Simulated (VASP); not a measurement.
# TaN (Fm-3m) in VASP: single point with PBE

Aim: the single point of TaN with PBE.

Everything below comes from runs of VASP 6.6.1. Logs are shortened: lines on timing, memory, paths and dates and some standing lists are left out, and cuts for length are marked.

## (1) The cell of the first run

It takes space group Fm-3m (No. 225, cubic). The conventional cell has a = 4.390 Å, b = 4.390 Å, c = 4.390 Å, α = 90.00°, β = 90.00°, γ = 90.00°. Ta (site symmetry m-3m) has 6 N at 2.19 Å within 2.9 Å. Within 2.9 Å of N (site symmetry m-3m) lie 6 Ta at 2.19 Å.

## (2) Single point, PBE

POSCAR reads:

```
TaN
1.0
    0.0000000000      2.1950000000      2.1950000000
    2.1950000000      0.0000000000      2.1950000000
    2.1950000000      2.1950000000      0.0000000000
Ta N
1 1
Direct
    0.0000000000      0.0000000000      0.0000000000
    0.5000000000      0.5000000000      0.5000000000
```

INCAR.step1 reads:

```
PREC = Accurate
ENCUT = 520
EDIFF = 1E-6
ISMEAR = 0
SIGMA = 0.1
LREAL = False
LASPH = True
NELM = 120
ALGO = Normal
ISIF = 2
LWAVE = False
LCHARG = True
LMAXMIX = 4
GGA = PE
NBANDS = 15
GGA_COMPAT = False
NEDOS = 2001
LORBIT = 11
```

KPOINTS.step1 reads:

```
regular mesh
0
Gamma
  16 16 16
```

INCAR.step2 reads:

```
PREC = Accurate
ENCUT = 520
EDIFF = 1E-6
ISMEAR = -5
SIGMA = 0.1
LREAL = False
LASPH = True
NELM = 120
ALGO = Normal
ISIF = 2
LWAVE = False
LCHARG = False
LMAXMIX = 4
GGA = PE
LORBIT = 11
NBANDS = 15
NEDOS = 1001
ICHARG = 11
GGA_COMPAT = False
```

KPOINTS.step2 reads:

```
regular mesh
0
Gamma
  24 24 24
```

Potentials or basis: VASP PAW PBE potentials, release 64 (Ta_pv, N).

Started as:

```console
$ cat potpaw_PBE.64/Ta_pv/POTCAR potpaw_PBE.64/N/POTCAR > POTCAR
$ cp INCAR.step1 INCAR
$ cp KPOINTS.step1 KPOINTS
$ mpirun -np 1 vasp_std > vasp.out
$ cp INCAR.step2 INCAR
$ cp KPOINTS.step2 KPOINTS
$ mpirun -np 1 vasp_std > vasp.out
```

OUTCAR:

```text
PREC = Accurate
   ENCUT = 520
   EDIFF = 1E-6
   ISMEAR = -5
   LREAL = False
   LASPH = True
   NELM = 120
   ISIF = 2
   GGA = PE
   LORBIT = 11
   ICHARG = 11

 ion  position               nearest neighbor table
   1  0.000  0.000  0.000-   2 2.19   2 2.19   2 2.19   2 2.19   2 2.19   2 2.19
   2  0.500  0.500  0.500-   1 2.19   1 2.19   1 2.19   1 2.19   1 2.19   1 2.19

  LATTYP: Found a face centered cubic cell.
 ALAT       =     4.3900000000

  Lattice vectors:

 A1 = (   0.0000000000,   2.1950000000,   2.1950000000)
 A2 = (   2.1950000000,   0.0000000000,   2.1950000000)
 A3 = (   2.1950000000,   2.1950000000,   0.0000000000)

Analysis of symmetry for initial positions (statically):
=====================================================================
 Subroutine PRICEL returns:
 Original cell was already a primitive cell.

 Routine SETGRP: Setting up the symmetry group for a
 face centered cubic supercell.

 Subroutine GETGRP returns: Found 48 space group operations
 (whereof 48 operations were pure point group operations)
 out of a pool of 48 trial point group operations.

The static configuration has the point symmetry O_h .

Analysis of symmetry for dynamics (positions and initial velocities):
=====================================================================
 Subroutine PRICEL returns:
 Original cell was already a primitive cell.

 Routine SETGRP: Setting up the symmetry group for a
 face centered cubic supercell.

 Subroutine GETGRP returns: Found 48 space group operations
 (whereof 48 operations were pure point group operations)
 out of a pool of 48 trial point group operations.

The dynamic configuration has the point symmetry O_h .

 Subroutine INISYM returns: Found 48 space group operations
 (whereof 48 operations are pure point group operations),
 and found     1 'primitive' translations

----------------------------------------------------------------------------------------

                                     Primitive cell

  volume of cell :      21.1511

  direct lattice vectors                    reciprocal lattice vectors
     0.000000000  2.195000000  2.195000000    -0.227790433  0.227790433  0.227790433
     2.195000000  0.000000000  2.195000000     0.227790433 -0.227790433  0.227790433
     2.195000000  2.195000000  0.000000000     0.227790433  0.227790433 -0.227790433

  length of vectors
     3.104198769  3.104198769  3.104198769     0.394544603  0.394544603  0.394544603

  position of ions in fractional coordinates (direct lattice)
     0.000000000  0.000000000  0.000000000
     0.500000000  0.500000000  0.500000000

  ion indices of the primitive-cell ions
   primitive index   ion index
                 1           1
                 2           2

----------------------------------------------------------------------------------------

 KPOINTS: regular mesh

Automatic generation of k-mesh.
 Grid dimensions read from file:
 generate k-points for:   24   24   24

 Generating k-lattice:

  Cartesian coordinates                     Fractional coordinates (reciprocal lattice)
    -0.009491268  0.009491268  0.009491268     0.041666667  0.000000000  0.000000000
     0.009491268 -0.009491268  0.009491268     0.000000000  0.041666667  0.000000000
     0.009491268  0.009491268 -0.009491268     0.000000000  0.000000000  0.041666667

  Length of vectors
     0.016439358  0.016439358  0.016439358

  Shift w.r.t. Gamma in fractional coordinates (k-lattice)
     0.000000000  0.000000000  0.000000000

 TETIRR: Found   1864 inequivalent tetrahedra from    82944

 Subroutine IBZKPT returns following result:
 ===========================================

 Found    413 irreducible k-points:

 Following reciprocal coordinates:
            Coordinates               Weight
  0.000000  0.000000  0.000000      1.000000
  0.041667  0.000000  0.000000      8.000000
  0.083333  0.000000  0.000000      8.000000
  0.125000  0.000000  0.000000      8.000000
  0.166667  0.000000  0.000000      8.000000
  0.208333  0.000000  0.000000      8.000000
[... 16 lines left out ...]
  0.416667  0.041667  0.000000     24.000000
  0.458333  0.041667  0.000000     24.000000
 [... further k-points ...]
   k-points           NKPTS =    413   k-points in BZ     NKDIM =    413   number of bands    NBANDS=     15
   number of dos      NEDOS =   1001   number of ions     NIONS =      2
   total plane-waves  NPLWV =  13824
   dimension x,y,z NGX =    24 NGY =   24 NGZ =   24
   dimension x,y,z NGXF=    48 NGYF=   48 NGZF=   48
   ions per type =               1   1
   NGX,Y,Z   is equivalent  to a cutoff of  12.85, 12.85, 12.85 a.u.
   NGXF,Y,Z  is equivalent  to a cutoff of  25.71, 25.71, 25.71 a.u.
 SYSTEM =  unknown system
   PREC   = accura    normal or accurate (medium, high low for compatibility)
   ISTART =      0    job   : 0-new  1-cont  2-samecut
   ICHARG =     11    charge: 1-file 2-atom 10-const
   ISPIN  =      1    spin polarized calculation?
   LNONCOLLINEAR =      F non collinear calculations
   LSORBIT =      F    spin-orbit coupling
   LASPH  =      T    aspherical Exc in radial PAW
   ENCUT  =  520.0 eV  38.22 Ry    6.18 a.u.   5.77  5.77  5.77*2*pi/ulx,y,z
   NELM   =    120;   NELMIN=  2; NELMDL=  0     # of ELM steps
   EDIFF  = 0.1E-05   stopping-criterion for ELM
   LREAL  =      F    real-space projection
   EDIFFG = 0.1E-04   stopping-criterion for IOM
   NSW    =      0    number of steps for IOM
   IBRION =     -1    ionic relax: 0-MD 1-quasi-New 2-CG
   NFREE  =      0    steps in history (QN), initial steepest desc. (CG)
   ISIF   =      2    stress and relaxation
   ISYM   =      2    0-nonsym 1-usesym 2-fastsym
   POTIM  = 0.5000    time-step for ionic-motion
   TEBEG  =    0.0;   TEEND  =   0.0 temperature during run
   PSTRESS=    0.0 pullay stress
   NELECT =      16.0000    total number of electrons
   NUPDOWN=      -1.0000    fix difference up-down
   EMIN   =  10.00;   EMAX   =-10.00  energy-range for DOS
   EFERMI =   0.00;   METHOD = LEGACY
   ISMEAR =    -5;   SIGMA  =   0.10  broadening in eV -4-tet -1-fermi 0-gaus
   EFERMI_NEDOS =   21; number of points for ismear=-14 and -15
   IALGO  =     38    algorithm
   IMIX   =      4    mixing-type and parameters
     AMIX     =   0.40;   BMIX     =  1.00
     AMIX_MAG =   1.60;   BMIX_MAG =  1.00
  volume/ion in A,a.u.               =      10.58        71.37
  Fermi-wavevector in a.u.,A,eV,Ry     =   1.491662  2.818832 30.273701  2.225054
  Thomas-Fermi vector in A             =   2.604288
   LORBIT       =     11    0 simple, 1 ext, 2 COOP (PROOUT), +10 PAW based schemes
   GGA     = PE    functional components
   LHFCALC =     F    Hartree Fock is set to
   AEXX    =    0.0000 exact exchange contribution
   IVDW    =     0    specifies the selected vdW correction
   LEPSILON=     F    determine dielectric tensor
   LRPA    =     F    only Hartree local field effects (RPA)
 non-spin polarized calculation
 Fermi weights with tetrahedron method with Bloechl corrections
  energy-cutoff  :      520.00
  volume of cell :       21.15
 maximum number of plane-waves:       588

 number of electron      16.0000002 magnetization

 Free energy of the ion-electron system (eV)
  ---------------------------------------------------
  ext. energy  EPLUGINS =         0.00000000
  ---------------------------------------------------
  free energy    TOTEN  =       -21.81761945 eV

  energy without entropy =      -21.81761945  energy(sigma->0) =      -21.81761945

 E-fermi :   9.6057     XC(G=0): -13.4671

 val. band max:        9.6875610207   @ k =  -0.2500   0.2083   0.0000
 cond. band min:       9.4409249886   @ k =  -0.2500   0.4583   0.2083
 fundamental gap:     -0.2466360322
 Fermi energy:         9.6056515454

 k-point     1 :       0.0000    0.0000    0.0000
  band No.  band energies     occupation
      1     -26.1594      2.00000
      2     -26.1594      2.00000
      3     -26.1594      2.00000
      4      -9.3011      2.00000
      5       5.7641      2.00000
      6       5.7641      2.00000
      7       5.7641      2.00000
      8       7.4869      2.00000
      9       7.4869      2.00000
     10       7.4869      2.00000
     11       9.6730      0.00000
     12       9.6730      0.00000
     13      11.1713      0.00000
     14      19.0150      0.00000
     15      21.9829      0.00000

 k-point     2 :       0.0417    0.0000    0.0000
  band No.  band energies     occupation
      1     -26.1755      2.00000
      2     -26.1608      2.00000
      3     -26.1608      2.00000
      4      -9.2583      2.00000
      5       5.5156      2.00000
      6       5.6007      2.00000
      7       5.6007      2.00000
      8       7.5623      2.00000
      9       7.5623      2.00000
     10       7.6047      2.00000
     11       9.8549      0.00000
     12       9.8549      0.00000
     13      11.3041      0.00000
     14      19.1484      0.00000
     15      21.9829      0.00000
[... 365 lines left out ...]
      3     -26.2393      2.00000
      4      -6.6369      2.00000
      5      -0.2657      2.00000
      6       2.1544      2.00000
      7       2.2763      2.00000
      8      10.2254     -0.10566
      9      11.1433      0.00000
     10      11.2264      0.00000
     11      14.3499      0.00000
     12      16.0632      0.00000
     13      16.7125      0.00000
     14      21.2327      0.00000
     15      22.0126      0.00000

 k-point    24 :       0.4583    0.0417    0.0000
  band No.  band energies     occupation
      1     -26.9986      2.00000
      2     -26.2477      2.00000
      3     -26.2472      2.00000
      4      -6.4029      2.00000
      5      -0.5918      2.00000
      6       2.0448      2.00000
      7       2.1155      2.00000
      8      10.7816      0.00000
      9      11.4807      0.00000
     10      11.4989      0.00000
     11      13.9726      0.00000
     12      16.6723      0.00000
     13      17.0847      0.00000
     14      21.1506      0.00000
     15      22.0098      0.00000

 [... further k-points ...]

------------------------ aborting loop because EDIFF is reached ----------------------------------------

  FORCE on cell =-STRESS in cart. coord.  units (eV):
  Direction    XX          YY          ZZ          XY          YZ          ZX
  --------------------------------------------------------------------------------------
  -------------------------------------------------------------------------------------
  Total        0.9342144      0.9342144      0.9342144      0.0000000      0.0000000      0.0000000
  in kB       70.7658221     70.7658221     70.7658221      0.0000000      0.0000000      0.0000000
  external PRESSURE =      70.7658221 kB  Pullay stress =       0.0000000 kB

 VOLUME and BASIS-vectors are now :
 -----------------------------------------------------------------------------
  energy-cutoff  :      520.00
  volume of cell :       21.15
      direct lattice vectors                 reciprocal lattice vectors
     0.000000000  2.195000000  2.195000000    -0.227790433  0.227790433  0.227790433
     2.195000000  0.000000000  2.195000000     0.227790433 -0.227790433  0.227790433
     2.195000000  2.195000000  0.000000000     0.227790433  0.227790433 -0.227790433

 POSITION                                       TOTAL-FORCE (eV/Angst)
 -----------------------------------------------------------------------------------
      0.00000      0.00000      0.00000        -0.000000     -0.000000     -0.000000
      2.19500      2.19500      2.19500         0.000000      0.000000      0.000000
 -----------------------------------------------------------------------------------
    total drift:                                0.000000     -0.000000     -0.000000

  FREE ENERGIE OF THE ION-ELECTRON SYSTEM (eV)
  ---------------------------------------------------
  free  energy   TOTEN  =       -21.8176194523 eV

  energy  without entropy=      -21.8176194523  energy(sigma->0) =      -21.81761945

 total charge

# of ion       s       p       d       tot
------------------------------------------
    1        0.275   6.224   2.457   8.956
    2        1.230   2.546   0.000   3.776
--------------------------------------------------
tot          1.504   8.770   2.457  12.731
```

Wall time 58 s (1 thread of Intel Xeon 8481C, shared host); peak memory 0.25 GiB.

What came out:

* Valence electrons inside the program's atomic spheres: Ta 8.96; N 3.78

Caveat: spin-orbit coupling is left out, which moves the levels of the heavy elements.
